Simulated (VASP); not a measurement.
# H2CF4 in VASP: a series of runs, part 2 of 2

VASP 6.6.1. Earlier steps stand in the parts before.

## Step 3: Single point, PBE+D3(BJ)

Contents of INCAR:

```
PREC = Accurate
ENCUT = 1010
EDIFF = 1E-6
ISMEAR = -1
SIGMA = 0.05
LREAL = Auto
LASPH = True
NELM = 120
ALGO = Normal
ISIF = 2
LWAVE = False
LCHARG = False
GGA = PE
IVDW = 12
NBANDS = 67
GGA_COMPAT = False
```

Contents of KPOINTS:

```
Automatic mesh
0
Gamma
  1 1 1
```

Contents of POSCAR:

```
H2CF4
1.0
    6.8873110000      0.0000000000      0.0000000000
    0.0000000000      6.8873110000      0.0000000000
    0.0000000000      0.0000000000      6.8873110000
H C F
6 3 12
Direct
    0.3218150165      0.3651771744      0.5577389340
    0.2770559928      0.4643665663      0.5572256596
    0.8925018613      0.2909853676      0.1240278079
    0.9093682546      0.3355128243      0.0260986286
    0.7742649474      0.3663292984      0.6372976048
    0.7553665418      0.4701201110      0.6107294646
    0.0885774451      0.9182947230      0.4606152608
    0.6308935702      0.8927443617     -0.0469603627
    0.3744513543      0.4083889134      0.1175717895
    0.2750769369      0.9273337042      0.5141775882
   -0.0027523999      1.0801207360      0.5166946567
    0.0770401165      0.9011618623      0.2680720531
    0.0049773035      0.7645663018      0.5445696881
    0.6560963185      0.9411523457      0.1392147714
    0.4463873548      0.8394752191     -0.0749876213
    0.6714728918      1.0450395999     -0.1600929481
    0.7488085927      0.7456442522     -0.0919081531
    0.5379932193      0.4715881066      0.2006016420
    0.2298438120      0.5302332981      0.1590315277
    0.3982432560      0.3987687692     -0.0746370296
    0.3321168141      0.2315962648      0.1855567379
```

Potentials or basis: VASP PAW PBE potentials, release 64 (H_h, C_h, F_h).

Started as:

```bash
> cat potpaw_PBE.64/H_h/POTCAR potpaw_PBE.64/C_h/POTCAR potpaw_PBE.64/F_h/POTCAR > POTCAR
> mpirun -np 1 vasp_gam > vasp.out
```

OUTCAR:

```text
PREC = Accurate
   ENCUT = 1010
   EDIFF = 1E-6
   ISMEAR = -1
   LREAL = Auto
   LASPH = True
   NELM = 120
   ISIF = 2
   GGA = PE
   IVDW = 12
 IVDW          = 12

 ion  position               nearest neighbor table
   1  0.322  0.365  0.558-   2 0.75
   2  0.277  0.464  0.557-   1 0.75
   3  0.893  0.291  0.124-   4 0.75
   4  0.909  0.336  0.026-   3 0.75
   5  0.774  0.366  0.637-   6 0.75
   6  0.755  0.470  0.611-   5 0.75
   7  0.089  0.918  0.461-  12 1.33  13 1.34  11 1.34  10 1.34
   8  0.631  0.893  0.953-  17 1.33  16 1.34  14 1.34  15 1.34
   9  0.374  0.408  0.118-  19 1.33  20 1.34  18 1.34  21 1.34
  10  0.275  0.927  0.514-   7 1.34
  11  0.997  0.080  0.517-   7 1.34
  12  0.077  0.901  0.268-   7 1.33
  13  0.005  0.765  0.545-   7 1.34
  14  0.656  0.941  0.139-   8 1.34
  15  0.446  0.839  0.925-   8 1.34
  16  0.671  0.045  0.840-   8 1.34
  17  0.749  0.746  0.908-   8 1.33
  18  0.538  0.472  0.201-   9 1.34
  19  0.230  0.530  0.159-   9 1.33
  20  0.398  0.399  0.925-   9 1.34
  21  0.332  0.232  0.186-   9 1.34

  LATTYP: Found a simple cubic cell.
 ALAT       =     6.8873110000

  Lattice vectors:

 A1 = (   6.8873110000,   0.0000000000,   0.0000000000)
 A2 = (   0.0000000000,   6.8873110000,   0.0000000000)
 A3 = (   0.0000000000,   0.0000000000,   6.8873110000)

Analysis of symmetry for initial positions (statically):
=====================================================================
 Subroutine PRICEL returns:
 Original cell was already a primitive cell.

 Routine SETGRP: Setting up the symmetry group for a
 simple cubic supercell.

 Subroutine GETGRP returns: Found  1 space group operations
 (whereof  1 operations were pure point group operations)
 out of a pool of 48 trial point group operations.

The static configuration has the point symmetry C_1 .

Analysis of symmetry for dynamics (positions and initial velocities):
=====================================================================
 Subroutine PRICEL returns:
 Original cell was already a primitive cell.

 Routine SETGRP: Setting up the symmetry group for a
 simple cubic supercell.

 Subroutine GETGRP returns: Found  1 space group operations
 (whereof  1 operations were pure point group operations)
 out of a pool of 48 trial point group operations.

The dynamic configuration has the point symmetry C_1 .

 Subroutine INISYM returns: Found  1 space group operations
 (whereof  1 operations are pure point group operations),
 and found     1 'primitive' translations

----------------------------------------------------------------------------------------

                                     Primitive cell

  volume of cell :     326.7000

  direct lattice vectors                    reciprocal lattice vectors
     6.887311000  0.000000000  0.000000000     0.145194547  0.000000000  0.000000000
     0.000000000  6.887311000  0.000000000     0.000000000  0.145194547  0.000000000
     0.000000000  0.000000000  6.887311000     0.000000000  0.000000000  0.145194547

  length of vectors
     6.887311000  6.887311000  6.887311000     0.145194547  0.145194547  0.145194547

  position of ions in fractional coordinates (direct lattice)
     0.321815016  0.365177174  0.557738934
     0.277055993  0.464366566  0.557225660
     0.892501861  0.290985368  0.124027808
     0.909368255  0.335512824  0.026098629
     0.774264947  0.366329298  0.637297605
     0.755366542  0.470120111  0.610729465
[... 13 lines left out ...]
     0.398243256  0.398768769  0.925362970
     0.332116814  0.231596265  0.185556738

  ion indices of the primitive-cell ions
   primitive index   ion index
                 1           1
                 2           2
                 3           3
                 4           4
                 5           5
                 6           6
[... 13 lines left out ...]
                20          20
                21          21

----------------------------------------------------------------------------------------

 KPOINTS: Automatic mesh

Automatic generation of k-mesh.
 Grid dimensions read from file:
 generate k-points for:    1    1    1

 Generating k-lattice:

  Cartesian coordinates                     Fractional coordinates (reciprocal lattice)
     0.145194547  0.000000000  0.000000000     1.000000000  0.000000000  0.000000000
     0.000000000  0.145194547  0.000000000     0.000000000  1.000000000  0.000000000
     0.000000000  0.000000000  0.145194547     0.000000000  0.000000000  1.000000000

  Length of vectors
     0.145194547  0.145194547  0.145194547

  Shift w.r.t. Gamma in fractional coordinates (k-lattice)
     0.000000000  0.000000000  0.000000000

 Subroutine IBZKPT returns following result:
 ===========================================

 Found      1 irreducible k-points:

 Following reciprocal coordinates:
            Coordinates               Weight
  0.000000  0.000000  0.000000      1.000000
   k-points           NKPTS =      1   k-points in BZ     NKDIM =      1   number of bands    NBANDS=     67
   number of dos      NEDOS =    301   number of ions     NIONS =     21
   total plane-waves  NPLWV = 373248
   dimension x,y,z NGX =    72 NGY =   72 NGZ =   72
   dimension x,y,z NGXF=   144 NGYF=  144 NGZF=  144
   ions per type =               6   3  12
   NGX,Y,Z   is equivalent  to a cutoff of  17.38, 17.38, 17.38 a.u.
   NGXF,Y,Z  is equivalent  to a cutoff of  34.76, 34.76, 34.76 a.u.
 SYSTEM =  unknown system
   PREC   = accura    normal or accurate (medium, high low for compatibility)
   ISTART =      0    job   : 0-new  1-cont  2-samecut
   ICHARG =      2    charge: 1-file 2-atom 10-const
   ISPIN  =      1    spin polarized calculation?
   LNONCOLLINEAR =      F non collinear calculations
   LSORBIT =      F    spin-orbit coupling
   LASPH  =      T    aspherical Exc in radial PAW
   ENCUT  = 1010.0 eV  74.23 Ry    8.62 a.u.  17.85 17.85 17.85*2*pi/ulx,y,z
   NELM   =    120;   NELMIN=  2; NELMDL= -5     # of ELM steps
   EDIFF  = 0.1E-05   stopping-criterion for ELM
   LREAL  =      T    real-space projection
   EDIFFG = 0.1E-04   stopping-criterion for IOM
   NSW    =      0    number of steps for IOM
   IBRION =     -1    ionic relax: 0-MD 1-quasi-New 2-CG
   NFREE  =      0    steps in history (QN), initial steepest desc. (CG)
   ISIF   =      2    stress and relaxation
   ISYM   =      2    0-nonsym 1-usesym 2-fastsym
   POTIM  = 0.5000    time-step for ionic-motion
   TEBEG  =    0.0;   TEEND  =   0.0 temperature during run
   PSTRESS=    0.0 pullay stress
   NELECT =     102.0000    total number of electrons
   NUPDOWN=      -1.0000    fix difference up-down
   EMIN   =  10.00;   EMAX   =-10.00  energy-range for DOS
   EFERMI =   0.00;   METHOD = LEGACY
   ISMEAR =    -1;   SIGMA  =   0.05  broadening in eV -4-tet -1-fermi 0-gaus
   EFERMI_NEDOS =   21; number of points for ismear=-14 and -15
   IALGO  =     38    algorithm
   IMIX   =      4    mixing-type and parameters
     AMIX     =   0.40;   BMIX     =  1.00
     AMIX_MAG =   1.60;   BMIX_MAG =  1.00
  volume/ion in A,a.u.               =      15.56       104.98
  Fermi-wavevector in a.u.,A,eV,Ry     =   1.110602  2.098734 16.781932  1.233437
  Thomas-Fermi vector in A             =   2.247156
   LORBIT       =      0    0 simple, 1 ext, 2 COOP (PROOUT), +10 PAW based schemes
   GGA     = PE    functional components
   LHFCALC =     F    Hartree Fock is set to
   AEXX    =    0.0000 exact exchange contribution
   IVDW    =    12    specifies the selected vdW correction
   LEPSILON=     F    determine dielectric tensor
   LRPA    =     F    only Hartree local field effects (RPA)
 non-spin polarized calculation
  energy-cutoff  :     1010.00
  volume of cell :      326.70
 maximum number of plane-waves:     11924
 NGX is ok and might be reduce to    70
   NGX = 35   NGY = 35   NGZ = 35

 number of electron     102.0000003 magnetization

 Free energy of the ion-electron system (eV)
  ---------------------------------------------------
  ext. energy  EPLUGINS =         0.00000000
  ---------------------------------------------------
  free energy    TOTEN  =       -98.20244823 eV

  energy without entropy =      -98.20244823  energy(sigma->0) =      -98.20244823

 E-fermi :  -4.8103     XC(G=0):  -6.5624

 val. band max:       -6.0158487324   @ k =   0.0000   0.0000   0.0000
 cond. band min:       3.2871625788   @ k =   0.0000   0.0000   0.0000
 fundamental gap:      9.3030113113
 Fermi energy:        -4.8102506640

 k-point     1 :       0.0000    0.0000    0.0000
  band No.  band energies     occupation
      1     -30.7523      2.00000
      2     -30.7234      2.00000
      3     -30.6918      2.00000
      4     -27.8483      2.00000
      5     -27.8364      2.00000
      6     -27.8315      2.00000
[... 55 lines left out ...]
     62       6.7021      0.00000
     63       6.7736      0.00000
 [bands above 63 left out]

------------------------ aborting loop because EDIFF is reached ----------------------------------------

 Edisp (eV)   -0.57032

 E8    (eV) :    -0.1245

  FORCE on cell =-STRESS in cart. coord.  units (eV):
  Direction    XX          YY          ZZ          XY          YZ          ZX
  --------------------------------------------------------------------------------------
  -------------------------------------------------------------------------------------
  Total       0.74861     0.99396     0.71655     0.12924    -0.00559    -0.16307
  in kB       3.67129     4.87451     3.51405     0.63379    -0.02742    -0.79974
  external pressure =        4.02 kB  Pullay stress =        0.00 kB

 VOLUME and BASIS-vectors are now :
 -----------------------------------------------------------------------------
  energy-cutoff  :     1010.00
  volume of cell :      326.70
      direct lattice vectors                 reciprocal lattice vectors
     6.887311000  0.000000000  0.000000000     0.145194547  0.000000000  0.000000000
     0.000000000  6.887311000  0.000000000     0.000000000  0.145194547  0.000000000
     0.000000000  0.000000000  6.887311000     0.000000000  0.000000000  0.145194547

 POSITION                                       TOTAL-FORCE (eV/Angst)
 -----------------------------------------------------------------------------------
      2.21644      2.51509      3.84132        -0.002711     -0.006128      0.005600
      1.90817      3.19824      3.83779        -0.011613      0.011545      0.004559
      6.14694      2.00411      0.85422         0.007079      0.003675     -0.007586
      6.26310      2.31078      0.17975        -0.007922     -0.000694      0.004670
      5.33260      2.52302      4.38927        -0.008711      0.005944     -0.009447
      5.20244      3.23786      4.20628        -0.005544     -0.003359     -0.003824
[... 13 lines left out ...]
      2.74283      2.74644      6.37326         0.006284     -0.005235     -0.064285
      2.28739      1.59508      1.27799        -0.010759     -0.064466      0.018322
 -----------------------------------------------------------------------------------
    total drift:                               -0.007015     -0.009236      0.005483

  FREE ENERGIE OF THE ION-ELECTRON SYSTEM (eV)
  ---------------------------------------------------
  free  energy   TOTEN  =       -98.7727654590 eV

  energy  without entropy=      -98.7727654589  energy(sigma->0) =      -98.77276546
```

It took 2.1 min on 1 thread of Intel Xeon Platinum 8559C (Emerald Rapids), shared host; peak memory 0.67 GiB.

What came out:

```yaml
Free_energy: -98.7728 eV
Pressure: 0.4 GPa
Largest_force: 0.082 eV/Å
Dispersion_energy_per_atom: -0.027 eV
```

Forces on the atoms (eV/Å):
```
H   -0.003 -0.006  0.006
H   -0.012  0.012  0.005
H    0.007  0.004 -0.008
H   -0.008 -0.001  0.005
H   -0.009  0.006 -0.009
H   -0.006 -0.003 -0.004
C    0.010  0.016 -0.012
C   -0.007  0.005  0.016
C    0.013 -0.015  0.027
F    0.054 -0.003  0.011
F   -0.028  0.047  0.031
F    0.000 -0.011 -0.062
F   -0.031 -0.057  0.038
F    0.011  0.016  0.061
F   -0.051 -0.012 -0.020
F    0.016  0.053 -0.044
F    0.048 -0.062 -0.023
F    0.050  0.024  0.024
F   -0.052  0.060  0.004
F    0.006 -0.005 -0.064
F   -0.011 -0.064  0.018
```

Stress tensor (GPa, compression positive):
```
 0.37  0.06 -0.08
 0.06  0.49  0.00
-0.08  0.00  0.35
```

Caveat: the k points lie up to 0.91 Å⁻¹ apart, too coarse for converged energies, forces and pressures.
